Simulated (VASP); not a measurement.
# Rb (Pm-3m) in VASP: a series of runs

Aim: see how the results for Rb move with the level of theory and the settings. Levels: PBE, LDA. Tasks: electric field gradients.

Everything below comes from runs of VASP 6.6.1. Logs are shortened: lines on timing, memory, paths and dates and some standing lists are left out, and cuts for length are marked.

### Step 1. The cell of the first run

The structure is cubic, space group Pm-3m (No. 221). The conventional cell has a = 4.562 Å, b = 4.562 Å, c = 4.562 Å, α = 90.00°, β = 90.00°, γ = 90.00°.

This isn't the form of Rb at room conditions, which is bcc.

### Step 2. Electric field gradients, PBE (94.95 Å³/atom)

Contents of INCAR:

```
  PREC = Accurate
  ENCUT = 520
  EDIFF = 1E-8
  ISMEAR = -1
  SIGMA = 0.08
  LREAL = False
  LASPH = True
  NELM = 80
  ALGO = Normal
  ISIF = 2
  LWAVE = False
  LCHARG = False
  GGA = PE
  LEFG = True
  NBANDS = 10
```

Contents of KPOINTS:

```
Automatic mesh
0
Gamma
  10 10 10
```

Contents of POSCAR:

```
Rb
1.0
    4.5621652346      0.0000000000      0.0000000000
    0.0000000000      4.5621652346      0.0000000000
    0.0000000000      0.0000000000      4.5621652346
Rb
1
Direct
    0.0000000000      0.0000000000      0.0000000000
```

Potentials or basis: VASP PAW PBE potentials, release 64 (Rb_sv).

On the command line:

```bash
> cat potpaw_PBE.64/Rb_sv/POTCAR > POTCAR
> mpirun -np 1 vasp_std > vasp.out
```

OUTCAR:

```text
PREC = Accurate
   ENCUT = 520
   EDIFF = 1E-8
   ISMEAR = -1
   LREAL = False
   LASPH = True
   NELM = 80
   ISIF = 2
   GGA = PE

 ion  position               nearest neighbor table
   1  0.000  0.000  0.000-

  LATTYP: Found a simple cubic cell.
 ALAT       =     4.5621652346

  Lattice vectors:

 A1 = (   4.5621652346,   0.0000000000,   0.0000000000)
 A2 = (   0.0000000000,   4.5621652346,   0.0000000000)
 A3 = (   0.0000000000,   0.0000000000,   4.5621652346)

Analysis of symmetry for initial positions (statically):
=====================================================================
 Subroutine PRICEL returns:
 Original cell was already a primitive cell.

 Routine SETGRP: Setting up the symmetry group for a
 simple cubic supercell.

 Subroutine GETGRP returns: Found 48 space group operations
 (whereof 48 operations were pure point group operations)
 out of a pool of 48 trial point group operations.

The static configuration has the point symmetry O_h .

Analysis of symmetry for dynamics (positions and initial velocities):
=====================================================================
 Subroutine PRICEL returns:
 Original cell was already a primitive cell.

 Routine SETGRP: Setting up the symmetry group for a
 simple cubic supercell.

 Subroutine GETGRP returns: Found 48 space group operations
 (whereof 48 operations were pure point group operations)
 out of a pool of 48 trial point group operations.

The dynamic configuration has the point symmetry O_h .

 Subroutine INISYM returns: Found 48 space group operations
 (whereof 48 operations are pure point group operations),
 and found     1 'primitive' translations

----------------------------------------------------------------------------------------

                                     Primitive cell

  volume of cell :      94.9539

  direct lattice vectors                    reciprocal lattice vectors
     4.562165235  0.000000000  0.000000000     0.219194165  0.000000000  0.000000000
     0.000000000  4.562165235  0.000000000     0.000000000  0.219194165  0.000000000
     0.000000000  0.000000000  4.562165235     0.000000000  0.000000000  0.219194165

  length of vectors
     4.562165235  4.562165235  4.562165235     0.219194165  0.219194165  0.219194165

  position of ions in fractional coordinates (direct lattice)
     0.000000000  0.000000000  0.000000000

  ion indices of the primitive-cell ions
   primitive index   ion index
                 1           1

----------------------------------------------------------------------------------------

 KPOINTS: Automatic mesh

Automatic generation of k-mesh.
 Grid dimensions read from file:
 generate k-points for:   10   10   10

 Generating k-lattice:

  Cartesian coordinates                     Fractional coordinates (reciprocal lattice)
     0.021919417  0.000000000  0.000000000     0.100000000  0.000000000  0.000000000
     0.000000000  0.021919417  0.000000000     0.000000000  0.100000000  0.000000000
     0.000000000  0.000000000  0.021919417     0.000000000  0.000000000  0.100000000

  Length of vectors
     0.021919417  0.021919417  0.021919417

  Shift w.r.t. Gamma in fractional coordinates (k-lattice)
     0.000000000  0.000000000  0.000000000

 Subroutine IBZKPT returns following result:
 ===========================================

 Found     56 irreducible k-points:

 Following reciprocal coordinates:
            Coordinates               Weight
  0.000000  0.000000  0.000000      1.000000
  0.100000  0.000000  0.000000      6.000000
  0.200000  0.000000  0.000000      6.000000
  0.300000  0.000000  0.000000      6.000000
  0.400000  0.000000  0.000000      6.000000
  0.500000  0.000000  0.000000      3.000000
[... 16 lines left out ...]
  0.200000  0.100000  0.100000     24.000000
  0.300000  0.100000  0.100000     24.000000
 [... further k-points ...]
   k-points           NKPTS =     56   k-points in BZ     NKDIM =     56   number of bands    NBANDS=     10
   number of dos      NEDOS =    301   number of ions     NIONS =      1
   total plane-waves  NPLWV =  46656
   dimension x,y,z NGX =    36 NGY =   36 NGZ =   36
   dimension x,y,z NGXF=    72 NGYF=   72 NGZF=   72
   ions per type =               1
   NGX,Y,Z   is equivalent  to a cutoff of  13.12, 13.12, 13.12 a.u.
   NGXF,Y,Z  is equivalent  to a cutoff of  26.24, 26.24, 26.24 a.u.
 SYSTEM =  unknown system
   PREC   = accura    normal or accurate (medium, high low for compatibility)
   ISTART =      0    job   : 0-new  1-cont  2-samecut
   ICHARG =      2    charge: 1-file 2-atom 10-const
   ISPIN  =      1    spin polarized calculation?
   LNONCOLLINEAR =      F non collinear calculations
   LSORBIT =      F    spin-orbit coupling
   LASPH  =      T    aspherical Exc in radial PAW
   ENCUT  =  520.0 eV  38.22 Ry    6.18 a.u.   8.48  8.48  8.48*2*pi/ulx,y,z
   NELM   =     80;   NELMIN=  2; NELMDL= -5     # of ELM steps
   EDIFF  = 0.1E-07   stopping-criterion for ELM
   LREAL  =      F    real-space projection
   EDIFFG = 0.1E-06   stopping-criterion for IOM
   NSW    =      0    number of steps for IOM
   IBRION =     -1    ionic relax: 0-MD 1-quasi-New 2-CG
   NFREE  =      0    steps in history (QN), initial steepest desc. (CG)
   ISIF   =      2    stress and relaxation
   ISYM   =      2    0-nonsym 1-usesym 2-fastsym
   POTIM  = 0.5000    time-step for ionic-motion
   TEBEG  =    0.0;   TEEND  =   0.0 temperature during run
   PSTRESS=    0.0 pullay stress
   NELECT =       9.0000    total number of electrons
   NUPDOWN=      -1.0000    fix difference up-down
   EMIN   =  10.00;   EMAX   =-10.00  energy-range for DOS
   EFERMI =   0.00;   METHOD = LEGACY
   ISMEAR =    -1;   SIGMA  =   0.08  broadening in eV -4-tet -1-fermi 0-gaus
   EFERMI_NEDOS =   21; number of points for ismear=-14 and -15
   IALGO  =     38    algorithm
   IMIX   =      4    mixing-type and parameters
     AMIX     =   0.40;   BMIX     =  1.00
     AMIX_MAG =   1.60;   BMIX_MAG =  1.00
  volume/ion in A,a.u.               =      94.95       640.78
  Fermi-wavevector in a.u.,A,eV,Ry     =   0.746422  1.410534  7.580437  0.557146
  Thomas-Fermi vector in A             =   1.842240
   LORBIT       =      0    0 simple, 1 ext, 2 COOP (PROOUT), +10 PAW based schemes
   GGA     = PE    functional components
   LHFCALC =     F    Hartree Fock is set to
   AEXX    =    0.0000 exact exchange contribution
   IVDW    =     0    specifies the selected vdW correction
   LEPSILON=     F    determine dielectric tensor
   LRPA    =     F    only Hartree local field effects (RPA)
 non-spin polarized calculation
  energy-cutoff  :      520.00
  volume of cell :       94.95
 maximum number of plane-waves:      2579
 NGX is ok and might be reduce to    36
   NGX = 17   NGY = 17   NGZ = 17

 number of electron       9.0000000 magnetization

 Free energy of the ion-electron system (eV)
  ---------------------------------------------------
  ext. energy  EPLUGINS =         0.00000000
  ---------------------------------------------------
  free energy    TOTEN  =        -0.84994940 eV

  energy without entropy =       -0.83219261  energy(sigma->0) =       -0.84107100

 E-fermi :  -0.0481     XC(G=0):  -5.3529

 val. band max:       -0.1130689002   @ k =   0.5000   0.1000   0.0000
 cond. band min:      -0.0461682732   @ k =   0.4000   0.2000   0.2000
 fundamental gap:      0.0669006270
 Fermi energy:        -0.0481026667

 k-point     1 :       0.0000    0.0000    0.0000
  band No.  band energies     occupation
      1     -29.1293      2.00000
      2     -13.1562      2.00000
      3     -13.1562      2.00000
      4     -13.1562      2.00000
      5      -1.9768      2.00000
      6       2.2707      0.00000
      7       2.2707      0.00000
      8       5.7643      0.00000
      9       5.7643      0.00000
     10       5.7646      0.00000

 k-point     2 :       0.1000    0.0000    0.0000
  band No.  band energies     occupation
      1     -29.1288      2.00000
      2     -13.1693      2.00000
      3     -13.1551      2.00000
      4     -13.1551      2.00000
      5      -1.8863      2.00000
      6       2.2275      0.00000
      7       2.3149      0.00000
      8       5.2478      0.00000
      9       5.2478      0.00000
     10       5.3743      0.00000
[... 274 lines left out ...]
 k-point    24 :       0.3000    0.1000    0.1000
  band No.  band energies     occupation
      1     -29.1249      2.00000
      2     -13.2414      2.00000
      3     -13.1608      2.00000
      4     -13.1596      2.00000
      5      -1.0355      1.99999
      6       1.5772      0.00000
      7       2.6050      0.00000
      8       3.9791      0.00000
      9       4.1173      0.00000
     10       5.3495      0.00000

 [... further k-points ...]

------------------------ aborting loop because EDIFF is reached ----------------------------------------

  FORCE on cell =-STRESS in cart. coord.  units (eV):
  Direction    XX          YY          ZZ          XY          YZ          ZX
  --------------------------------------------------------------------------------------
  -------------------------------------------------------------------------------------
  Total        0.0564170      0.0564170      0.0564170      0.0000000     -0.0000000      0.0000000
  in kB        0.9519364      0.9519364      0.9519364      0.0000000     -0.0000000      0.0000000
  external PRESSURE =       0.9519364 kB  Pullay stress =       0.0000000 kB

 VOLUME and BASIS-vectors are now :
 -----------------------------------------------------------------------------
  energy-cutoff  :      520.00
  volume of cell :       94.95
      direct lattice vectors                 reciprocal lattice vectors
     4.562165235  0.000000000  0.000000000     0.219194165  0.000000000  0.000000000
     0.000000000  4.562165235  0.000000000     0.000000000  0.219194165  0.000000000
     0.000000000  0.000000000  4.562165235     0.000000000  0.000000000  0.219194165

 POSITION                                       TOTAL-FORCE (eV/Angst)
 -----------------------------------------------------------------------------------
      0.00000      0.00000      0.00000         0.000000      0.000000      0.000000
 -----------------------------------------------------------------------------------
    total drift:                                0.000000      0.000000     -0.000000

  FREE ENERGIE OF THE ION-ELECTRON SYSTEM (eV)
  ---------------------------------------------------
  free  energy   TOTEN  =        -0.8499494021 eV

  energy  without entropy=       -0.8321926077  energy(sigma->0) =       -0.84107100

 Electric field gradients (V/A^2)
---------------------------------------------------------------------
 ion       V_xx      V_yy      V_zz      V_xy      V_xz      V_yz
---------------------------------------------------------------------
   1       0.000     0.000     0.000    -0.000     0.000     0.000
---------------------------------------------------------------------

 Electric field gradients after diagonalization (V/A^2)
 (convention: |V_zz| > |V_xx| > |V_yy|)
----------------------------------------------------------------------
 ion       V_xx      V_yy      V_zz     asymmetry (V_yy - V_xx)/ V_zz
----------------------------------------------------------------------
   1       0.000     0.000     0.000      -0.193
----------------------------------------------------------------------

           NMR quadrupolar parameters

 Cq : quadrupolar parameter    Cq=e*Q*V_zz/h
 eta: asymmetry parameters     (V_yy - V_xx)/ V_zz
 Q  : nuclear electric quadrupole moment in mb (millibarn)
----------------------------------------------------------------------
 ion       Cq(MHz)       eta       Q (mb)
----------------------------------------------------------------------
   1       0.000      -0.193       1.000
----------------------------------------------------------------------
```

It took 55 s on 1 thread of Intel Xeon 8259CL, shared host; peak memory 0.22 GiB.

Results:

```
Free energy                             : -0.8499 eV
Pressure                                : 0.1 GPa
Band gap on the k mesh                  : zero (an odd number of electrons rules out a gap without spin polarisation)
Largest electric field gradient by atom : under 0.05 V/Å² on every atom
```

(Part 1 of 3 ends here.)

The gap in the log of VASP goes by the Fermi energy; the results here count the filled bands.